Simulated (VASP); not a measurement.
# Mo in VASP: a series of runs, part 2 of 2

VASP 6.6.1. Earlier steps stand in the parts before.

## 6. Single point, LDA

Input file INCAR:

```
SYSTEM = Mo
PREC = Accurate
ENCUT = 520
EDIFF = 1E-6
ISMEAR = -1
SIGMA = 0.05
LREAL = .FALSE.
LASPH = .TRUE.
NELM = 80
ALGO = Normal
ISIF = 2
LWAVE = .FALSE.
LCHARG = .FALSE.
NBANDS = 43
```

Input file KPOINTS:

```
Automatic mesh
0
G
  13 13 1
  0 0 0
```

Input file POSCAR:

```
Mo
1.0
    2.6943125793      0.0000000000      0.0000000000
   -0.8981041931      2.5402222606      0.0000000000
    0.0000000000      0.0000000000     24.7996000000
Mo
5
Direct
    0.0000000000      0.0000000000      0.3262445383
    0.5000000000      0.5000000000      0.4108297544
    0.0000000000      0.0000000000      0.4999999980
    0.5000000000      0.5000000000      0.5891702487
    0.0000000000      0.0000000000      0.6737554606
```

Potentials or basis: VASP PAW LDA potentials, release 64 (Mo_sv).

Launch:

```console
> cat potpaw_LDA.64/Mo_sv/POTCAR > POTCAR
> mpirun -np 1 vasp_std > vasp.out
```

OUTCAR:

```text
SYSTEM = Mo
   PREC = Accurate
   ENCUT = 520
   EDIFF = 1E-6
   ISMEAR = -1
   LREAL = .FALSE.
   LASPH = .TRUE.
   NELM = 80
   ISIF = 2

 ion  position               nearest neighbor table
   1  0.000  0.000  0.326-   2 2.61   2 2.61   2 3.04   2 3.04
   2  0.500  0.500  0.411-   1 2.61   1 2.61   3 2.70   3 2.70   1 3.04   1 3.04   3 3.12   3 3.12

   3  0.000  0.000  0.500-   2 2.70   2 2.70   4 2.70   4 2.70   2 3.12   2 3.12   4 3.12   4 3.12

   4  0.500  0.500  0.589-   5 2.61   5 2.61   3 2.70   3 2.70   5 3.04   5 3.04   3 3.12   3 3.12

   5  0.000  0.000  0.674-   4 2.61   4 2.61   4 3.04   4 3.04

  LATTYP: Found a base centered orthorhombic cell.
 ALAT       =     3.1111241859
 B/A-ratio  =     1.4142135624
 C/A-ratio  =     7.9712664999

  Lattice vectors:

 A1 = (   2.6943125793,   0.0000000000,   0.0000000000)
 A2 = (  -0.8981041931,   2.5402222606,   0.0000000000)
 A3 = (   0.0000000000,   0.0000000000,  24.7996000000)

Analysis of symmetry for initial positions (statically):
[... 177 lines left out ...]

 E-fermi :   3.2163     XC(G=0):  -6.9825

 val. band max:        3.2000296930   @ k =  -0.2308   0.0769   0.0000
 cond. band min:       3.2191556256   @ k =  -0.4615   0.3077   0.0000
 fundamental gap:      0.0191259326
 Fermi energy:         3.2163387431

 k-point     1 :       0.0000    0.0000    0.0000
  band No.  band energies     occupation
      1     -57.7740      2.00000
      2     -57.7084      2.00000
      3     -57.5643      2.00000
      4     -57.3924      2.00000
      5     -57.3839      2.00000
      6     -32.6486      2.00000
[... 1093 lines left out ...]
     42       5.5600      0.00000
     43       6.0760      0.00000

 [... further k-points ...]

------------------------ aborting loop because EDIFF is reached ----------------------------------------

  FORCE on cell =-STRESS in cart. coord.  units (eV):
  Direction    XX          YY          ZZ          XY          YZ          ZX
  --------------------------------------------------------------------------------------
  -------------------------------------------------------------------------------------
  Total       -2.2704457     -2.1944291      0.4559095      0.1075037      0.0000000      0.0000000
  in kB      -21.4317352    -20.7141812      4.3035302      1.0147746      0.0000000      0.0000000
  external PRESSURE =     -12.6141287 kB  Pullay stress =       0.0000000 kB

 VOLUME and BASIS-vectors are now :
 -----------------------------------------------------------------------------
  energy-cutoff  :      520.00
  volume of cell :      169.73
      direct lattice vectors                 reciprocal lattice vectors
     2.694312579  0.000000000  0.000000000     0.371152185  0.131222113  0.000000000
    -0.898104193  2.540222261  0.000000000     0.000000000  0.393666340  0.000000000
     0.000000000  0.000000000 24.799600000     0.000000000  0.000000000  0.040323231

 POSITION                                       TOTAL-FORCE (eV/Angst)
 -----------------------------------------------------------------------------------
      0.00000      0.00000      8.09073        -0.000000     -0.000000     -0.066917
      0.89810      1.27011     10.18841         0.000000      0.000000      0.020329
      0.00000      0.00000     12.39980         0.000000      0.000000      0.000000
      0.89810      1.27011     14.61119        -0.000000     -0.000000     -0.020329
      0.00000      0.00000     16.70887        -0.000000      0.000000      0.066917
 -----------------------------------------------------------------------------------
    total drift:                                0.000000      0.000000     -0.000002

  FREE ENERGIE OF THE ION-ELECTRON SYSTEM (eV)
  ---------------------------------------------------
  free  energy   TOTEN  =       -57.9409836611 eV

  energy  without entropy=      -57.9061514623  energy(sigma->0) =      -57.92356756
```

OSZICAR:

```text
N       E                     dE             d eps       ncg     rms          rms(c)
DAV:   1     0.907055369408E+03    0.90706E+03   -0.44437E+04  4950   0.155E+03
DAV:   2    -0.299933950881E+02   -0.93705E+03   -0.92085E+03  4671   0.506E+02
DAV:   3    -0.613368936695E+02   -0.31343E+02   -0.30357E+02  5576   0.876E+01
[... 18 lines left out ...]
DAV:  22    -0.579409620327E+02   -0.12403E-04   -0.12967E-06  2915   0.534E-03    0.295E-03
DAV:  23    -0.579409750108E+02   -0.12978E-04   -0.74434E-07  2719   0.368E-03    0.967E-04
DAV:  24    -0.579409794206E+02   -0.44098E-05   -0.25642E-07  2644   0.158E-03    0.582E-04
DAV:  25    -0.579409832998E+02   -0.38792E-05   -0.31350E-07  2658   0.124E-03    0.147E-04
DAV:  26    -0.579409836611E+02   -0.36135E-06   -0.17889E-08  2424   0.332E-04
   1 F= -.57940984E+02 E0= -.57923568E+02  d E =-.348322E-01
```

stdout:

```text
POSCAR found type information on POSCAR Mo
 POSCAR found :  1 types and       5 ions
 scaLAPACK will be used
 LDA part: xc-table for (Slater(with rela. corr.)+CA(PZ))
 , standard interpolation
 POSCAR, INCAR and KPOINTS ok, starting setup
 FFT: planning ... GRIDC
 FFT: planning ... GRID_SOFT
 FFT: planning ... GRID
 WAVECAR not read
 entering main loop
```

Wall time 8 min (1 thread of Intel Xeon Platinum 8488C (Sapphire Rapids), shared host); peak memory 0.37 GiB.

What came out:

| Quantity | Value |
| --- | --- |
| Free energy | -57.9410 eV |
| Largest force | 0.067 eV/Å |
| Band gap on the k mesh | zero (bands 35 and 36 overlap by 2.35 eV) |

Forces on the atoms (eV/Å):
```
Mo   0.000  0.000 -0.067
Mo   0.000  0.000  0.020
Mo   0.000  0.000  0.000
Mo   0.000  0.000 -0.020
Mo   0.000  0.000  0.067
```

Caveat: there is no dipole correction, which matters where the two faces differ.

## 7. The runs side by side

| task | cell | dipole correction | gap on the mesh (eV) | largest force (eV/Å) |
| --- | --- | --- | --- | --- |
| relaxation of the atoms | atoms relaxed from a = 2.694, b = 2.694, c = 24.800 Å, angles 90.0, 90.0, 109.5°, 5 atoms, atomic positions A | yes | none | - |
| relaxation of the atoms | atoms relaxed from a = 2.694, b = 2.694, c = 24.800 Å, angles 90.0, 90.0, 109.5°, 5 atoms, atomic positions B | yes | none | - |
| single point | a = 2.694, b = 2.694, c = 24.800 Å, angles 90.0, 90.0, 109.5°, 5 atoms, atomic positions A | yes | none | 0.65 |
| single point | a = 2.694, b = 2.694, c = 24.800 Å, angles 90.0, 90.0, 109.5°, 5 atoms, atomic positions B | yes | none | 0.07 |
| single point | a = 2.694, b = 2.694, c = 24.800 Å, angles 90.0, 90.0, 109.5°, 5 atoms, atomic positions B | no | none | 0.07 |

Alike in all rows: level LDA; potentials or basis VASP PAW LDA potentials, release 64 (Mo_sv); no spin polarisation; k mesh 13 × 13 × 1; cutoff (eV) 520; smearing fermi-dirac 0.05 eV.

Caveats: there is no dipole correction, which matters where the two faces differ (at least some runs).

Absolute energies hang on the potentials; compare differences alone.
